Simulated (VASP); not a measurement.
# Ni (Fm-3m) in VASP: a series of runs

Ni is run at these levels: revPBE+D4; tasks: single point.

All numbers are computed with VASP 6.6.1; they aren't measurements. Logs are shortened: lines on timing, memory, paths and dates and some standing lists are left out, and cuts for length are marked.

**1. The cell of the first run**

Symmetry: Fm-3m, No. 225, cubic system. The conventional cell has a = 3.615 Å, b = 3.615 Å, c = 3.615 Å, α = 90.00°, β = 90.00°, γ = 90.00°. Ni (site symmetry m-3m) has 12 Ni at 2.56 Å within 3.4 Å.

**2. Single point, revPBE+D4, collinear spin, ferromagnetic start**

Contents of INCAR:

```
SYSTEM = Ni
PREC = Accurate
ENCUT = 600
EDIFF = 1E-6
ISMEAR = 1
SIGMA = 0.2
LREAL = .FALSE.
LASPH = .TRUE.
NELM = 200
ALGO = Normal
ISIF = 2
LWAVE = .FALSE.
LCHARG = .FALSE.
ISPIN = 2
MAGMOM = 1
LORBIT = 11
LMAXMIX = 4
GGA = RE
IVDW = 13
NBANDS = 15
GGA_COMPAT = .FALSE.
```

Contents of KPOINTS:

```
regular mesh
0
G
  14 14 14
  0 0 0
```

Contents of POSCAR:

```
Ni
1.0
    0.0000000000      1.8077198818      1.8077198818
    1.8077198818      0.0000000000      1.8077198818
    1.8077198818      1.8077198818      0.0000000000
Ni
1
Direct
    0.0000000000      0.0000000000      0.0000000000
```

Potentials or basis: VASP PAW PBE potentials, release 64 (Ni).

Command:

```console
cat potpaw_PBE.64/Ni/POTCAR > POTCAR
mpirun -np 1 vasp_std > vasp.out
```

OUTCAR:

```text
SYSTEM = Ni
   PREC = Accurate
   ENCUT = 600
   EDIFF = 1E-6
   ISMEAR = 1
   LREAL = .FALSE.
   LASPH = .TRUE.
   NELM = 200
   ISIF = 2
   ISPIN = 2
   LORBIT = 11
   GGA = RE
   IVDW = 13

 ion  position               nearest neighbor table
   1  0.000  0.000  0.000-

  LATTYP: Found a face centered cubic cell.
 ALAT       =     3.6154397636

  Lattice vectors:

 A1 = (   0.0000000000,   1.8077198818,   1.8077198818)
 A2 = (   1.8077198818,   0.0000000000,   1.8077198818)
 A3 = (   1.8077198818,   1.8077198818,   0.0000000000)

Analysis of symmetry for initial positions (statically):
=====================================================================
 Subroutine PRICEL returns:
 Original cell was already a primitive cell.

 Routine SETGRP: Setting up the symmetry group for a
 face centered cubic supercell.

 Subroutine GETGRP returns: Found 48 space group operations
 (whereof 48 operations were pure point group operations)
 out of a pool of 48 trial point group operations.

The static configuration has the point symmetry O_h .

Analysis of symmetry for dynamics (positions and initial velocities):
=====================================================================
 Subroutine PRICEL returns:
 Original cell was already a primitive cell.

 Routine SETGRP: Setting up the symmetry group for a
 face centered cubic supercell.

 Subroutine GETGRP returns: Found 48 space group operations
 (whereof 48 operations were pure point group operations)
 out of a pool of 48 trial point group operations.

The dynamic configuration has the point symmetry O_h .

Analysis of structural, dynamic, and magnetic symmetry:
=====================================================================
 Subroutine PRICEL returns:
 Original cell was already a primitive cell.

 Routine SETGRP: Setting up the symmetry group for a
 face centered cubic supercell.

 Subroutine GETGRP returns: Found 48 space group operations
 (whereof 48 operations were pure point group operations)
 out of a pool of 48 trial point group operations.

The overall configuration has the point symmetry O_h .

 Subroutine INISYM returns: Found 48 space group operations
 (whereof 48 operations are pure point group operations),
 and found     1 'primitive' translations

----------------------------------------------------------------------------------------

                                     Primitive cell

  volume of cell :      11.8147

  direct lattice vectors                    reciprocal lattice vectors
     0.000000000  1.807719882  1.807719882    -0.276591526  0.276591526  0.276591526
     1.807719882  0.000000000  1.807719882     0.276591526 -0.276591526  0.276591526
     1.807719882  1.807719882  0.000000000     0.276591526  0.276591526 -0.276591526

  length of vectors
     2.556501974  2.556501974  2.556501974     0.479070575  0.479070575  0.479070575

  position of ions in fractional coordinates (direct lattice)
     0.000000000  0.000000000  0.000000000

  ion indices of the primitive-cell ions
   primitive index   ion index
                 1           1

----------------------------------------------------------------------------------------

 KPOINTS: regular mesh

Automatic generation of k-mesh.
 Grid dimensions read from file:
 generate k-points for:   14   14   14

 Generating k-lattice:

  Cartesian coordinates                     Fractional coordinates (reciprocal lattice)
    -0.019756538  0.019756538  0.019756538     0.071428571  0.000000000  0.000000000
     0.019756538 -0.019756538  0.019756538     0.000000000  0.071428571  0.000000000
     0.019756538  0.019756538 -0.019756538     0.000000000  0.000000000  0.071428571

  Length of vectors
     0.034219327  0.034219327  0.034219327

  Shift w.r.t. Gamma in fractional coordinates (k-lattice)
     0.000000000  0.000000000  0.000000000

 Subroutine IBZKPT returns following result:
 ===========================================

 Found    104 irreducible k-points:

 Following reciprocal coordinates:
            Coordinates               Weight
  0.000000  0.000000  0.000000      1.000000
  0.071429  0.000000  0.000000      8.000000
  0.142857  0.000000  0.000000      8.000000
  0.214286  0.000000  0.000000      8.000000
  0.285714  0.000000  0.000000      8.000000
  0.357143  0.000000  0.000000      8.000000
[... 16 lines left out ...]
  0.214286  0.142857  0.000000     24.000000
  0.285714  0.142857  0.000000     24.000000
 [... further k-points ...]
   k-points           NKPTS =    104   k-points in BZ     NKDIM =    104   number of bands    NBANDS=     15
   number of dos      NEDOS =    301   number of ions     NIONS =      1
   total plane-waves  NPLWV =   8000
   dimension x,y,z NGX =    20 NGY =   20 NGZ =   20
   dimension x,y,z NGXF=    40 NGYF=   40 NGZF=   40
   ions per type =               1
   NGX,Y,Z   is equivalent  to a cutoff of  13.01, 13.01, 13.01 a.u.
   NGXF,Y,Z  is equivalent  to a cutoff of  26.01, 26.01, 26.01 a.u.
 SYSTEM =  Ni
   PREC   = accura    normal or accurate (medium, high low for compatibility)
   ISTART =      0    job   : 0-new  1-cont  2-samecut
   ICHARG =      2    charge: 1-file 2-atom 10-const
   ISPIN  =      2    spin polarized calculation?
   LNONCOLLINEAR =      F non collinear calculations
   LSORBIT =      F    spin-orbit coupling
   LASPH  =      T    aspherical Exc in radial PAW
   ENCUT  =  600.0 eV  44.10 Ry    6.64 a.u.   5.11  5.11  5.11*2*pi/ulx,y,z
   NELM   =    200;   NELMIN=  2; NELMDL= -5     # of ELM steps
   EDIFF  = 0.1E-05   stopping-criterion for ELM
   LREAL  =      F    real-space projection
   EDIFFG = 0.1E-04   stopping-criterion for IOM
   NSW    =      0    number of steps for IOM
   IBRION =     -1    ionic relax: 0-MD 1-quasi-New 2-CG
   NFREE  =      0    steps in history (QN), initial steepest desc. (CG)
   ISIF   =      2    stress and relaxation
   ISYM   =      2    0-nonsym 1-usesym 2-fastsym
   POTIM  = 0.5000    time-step for ionic-motion
   TEBEG  =    0.0;   TEEND  =   0.0 temperature during run
   PSTRESS=    0.0 pullay stress
   NELECT =      10.0000    total number of electrons
   NUPDOWN=      -1.0000    fix difference up-down
   EMIN   =  10.00;   EMAX   =-10.00  energy-range for DOS
   EFERMI =   0.00;   METHOD = LEGACY
   ISMEAR =     1;   SIGMA  =   0.20  broadening in eV -4-tet -1-fermi 0-gaus
   EFERMI_NEDOS =   21; number of points for ismear=-14 and -15
   IALGO  =     38    algorithm
   IMIX   =      4    mixing-type and parameters
     AMIX     =   0.40;   BMIX     =  1.00
     AMIX_MAG =   1.60;   BMIX_MAG =  1.00
  volume/ion in A,a.u.               =      11.81        79.73
  Fermi-wavevector in a.u.,A,eV,Ry     =   1.548580  2.926392 32.628139  2.398101
  Thomas-Fermi vector in A             =   2.653510
   LORBIT       =     11    0 simple, 1 ext, 2 COOP (PROOUT), +10 PAW based schemes
   GGA     = RE    functional components
   LHFCALC =     F    Hartree Fock is set to
   AEXX    =    0.0000 exact exchange contribution
   IVDW    =    13    specifies the selected vdW correction
   LEPSILON=     F    determine dielectric tensor
   LRPA    =     F    only Hartree local field effects (RPA)
 spin polarized calculation
 Methfessel and Paxton  Order N= 1 SIGMA  =   0.20
  energy-cutoff  :      600.00
  volume of cell :       11.81
 maximum number of plane-waves:       411
   NGX = 11   NGY = 11   NGZ = 11

 number of electron      10.0000000 magnetization       1.0000000

 number of electron       9.9999989 magnetization       0.6763304

 Free energy of the ion-electron system (eV)
  ---------------------------------------------------
  ext. energy  EPLUGINS =         0.00000000
  ---------------------------------------------------
  free energy    TOTEN  =        -5.03751860 eV

  energy without entropy =       -5.03328015  energy(sigma->0) =       -5.03610578

 E-fermi :   8.3797     XC(G=0): -12.6851

 val. band max:        8.3716121343   @ k =  -0.2857   0.0714   0.0000
 cond. band min:       8.3833805619   @ k =   0.5000   0.4286   0.0000
 fundamental gap:      0.0117684276
 Fermi energy:         8.3796924824

 spin component 1

 k-point     1 :       0.0000    0.0000    0.0000
  band No.  band energies     occupation
      1      -0.0640      1.00000
      2       6.0862      1.00000
      3       6.0862      1.00000
      4       6.0862      1.00000
      5       7.1460      1.00000
      6       7.1460      1.00000
      7      31.3691      0.00000
      8      34.6409      0.00000
      9      34.6409      0.00000
     10      34.6409      0.00000
     11      37.3378      0.00000
     12      37.3378      0.00000
     13      37.3378      0.00000
     14      40.4036      0.00000
[... 401 lines left out ...]
      2       5.5179      1.00000
      3       6.3219      1.00000
      4       6.5319      1.00000
      5       7.0992      1.00000
      6       7.4289      1.00000
      7      23.0402      0.00000
      8      28.2778      0.00000
      9      29.2687      0.00000
     10      31.5104      0.00000
     11      36.1248      0.00000
     12      40.4298      0.00000
     13      42.2831      0.00000
     14      44.2173      0.00000
     15      48.2265      0.00000

 [... further k-points ...]

 spin component 2

 k-point     1 :       0.0000    0.0000    0.0000
  band No.  band energies     occupation
      1      -0.1316      1.00000
      2       6.9206      1.00000
      3       6.9206      1.00000
      4       6.9206      1.00000
      5       7.7793      1.00009
      6       7.7793      1.00009
      7      31.1443      0.00000
      8      34.6063      0.00000
      9      34.6063      0.00000
     10      34.6063      0.00000
     11      37.4052      0.00000
     12      37.4052      0.00000
     13      37.4052      0.00000
     14      40.2519      0.00000
[... 401 lines left out ...]
      2       6.2661      1.00000
      3       7.0054      1.00000
      4       7.3270      1.00000
      5       7.8429      1.00049
      6       8.1368      1.03544
      7      23.1379      0.00000
      8      28.3377      0.00000
      9      29.1928      0.00000
     10      31.5595      0.00000
     11      36.2197      0.00000
     12      40.3482      0.00000
     13      42.2202      0.00000
     14      44.1904      0.00000
     15      48.2948      0.00000

 [... further k-points ...]

------------------------ aborting loop because EDIFF is reached ----------------------------------------

  DFT-D4 for vdW energy calculation

  Edisp (eV):   -0.72809

  FORCE on cell =-STRESS in cart. coord.  units (eV):
  Direction    XX          YY          ZZ          XY          YZ          ZX
  --------------------------------------------------------------------------------------
  -------------------------------------------------------------------------------------
  Total      -1.34597    -1.34597    -1.34597    -0.00000     0.00000    -0.00000
  in kB    -182.52450  -182.52450  -182.52450    -0.00000     0.00000    -0.00000
  external pressure =     -182.52 kB  Pullay stress =        0.00 kB

 VOLUME and BASIS-vectors are now :
 -----------------------------------------------------------------------------
  energy-cutoff  :      600.00
  volume of cell :       11.81
      direct lattice vectors                 reciprocal lattice vectors
     0.000000000  1.807719882  1.807719882    -0.276591526  0.276591526  0.276591526
     1.807719882  0.000000000  1.807719882     0.276591526 -0.276591526  0.276591526
     1.807719882  1.807719882  0.000000000     0.276591526  0.276591526 -0.276591526

 POSITION                                       TOTAL-FORCE (eV/Angst)
 -----------------------------------------------------------------------------------
      0.00000      0.00000      0.00000        -0.000000      0.000000      0.000000
 -----------------------------------------------------------------------------------
    total drift:                                0.000000      0.000000      0.000000

  FREE ENERGIE OF THE ION-ELECTRON SYSTEM (eV)
  ---------------------------------------------------
  free  energy   TOTEN  =        -5.7656125874 eV

  energy  without entropy=       -5.7613741379  energy(sigma->0) =       -5.76419977

 total charge

# of ion       s       p       d       tot
------------------------------------------
    1        0.464   0.429   8.276   9.169

 magnetization (x)

# of ion       s       p       d       tot
------------------------------------------
    1       -0.007  -0.027   0.732   0.698
```

Run time: 34 s. Hardware: 1 thread of Intel Xeon 8481C, shared host; peak memory 0.16 GiB.

Results:

* Free energy: -5.7656 eV
* Pressure: -18.3 GPa
* Net moment: 0.68 μB per cell
* Site moments: Ni +0.70 μB
* Valence electrons inside the program's atomic spheres: Ni 9.17
* Dispersion energy per atom: -0.728 eV

Levels at points of the mesh, in eV from the Fermi level:
Spin up:
| k point | band 1 | band 2 | band 3 | band 4 | band 5 | band 6 | band 7 | band 8 | band 9 | band 10 |
| --- | --- | --- | --- | --- | --- | --- | --- | --- | --- | --- |
| (0.00, 0.00, 0.00) | -8.44 | -2.29 | -2.29 | -2.29 | -1.23 | -1.23 | 22.99 | 26.26 | 26.26 | 26.26 |
| (0.50, 0.00, 0.00) | -4.44 | -2.26 | -2.26 | -0.68 | -0.68 | -0.14 | 5.09 | 21.52 | 23.31 | 23.31 |
| (0.50, 0.50, 0.00) | -4.21 | -3.84 | -0.61 | -0.58 | -0.58 | 2.41 | 8.50 | 14.10 | 14.10 | 18.69 |
Spin down:
| k point | band 2 | band 3 | band 4 | band 5 | band 6 | band 7 | band 8 | band 9 |
| --- | --- | --- | --- | --- | --- | --- | --- | --- |
| (0.00, 0.00, 0.00) | -1.46 | -1.46 | -1.46 | -0.60 | -0.60 | 22.76 | 26.23 | 26.23 |
| (0.50, 0.00, 0.00) | -1.58 | -1.58 | -0.24 | 0.15 | 0.15 | 5.53 | 21.32 | 23.37 |
| (0.50, 0.50, 0.00) | -3.15 | 0.05 | 0.37 | 0.37 | 2.33 | 8.74 | 14.08 | 14.08 |

Caveat: the cell stands under tension; the PAW data sets were made with another functional, which shifts forces and pressure a little.

(Part 1 of 2 ends here.)
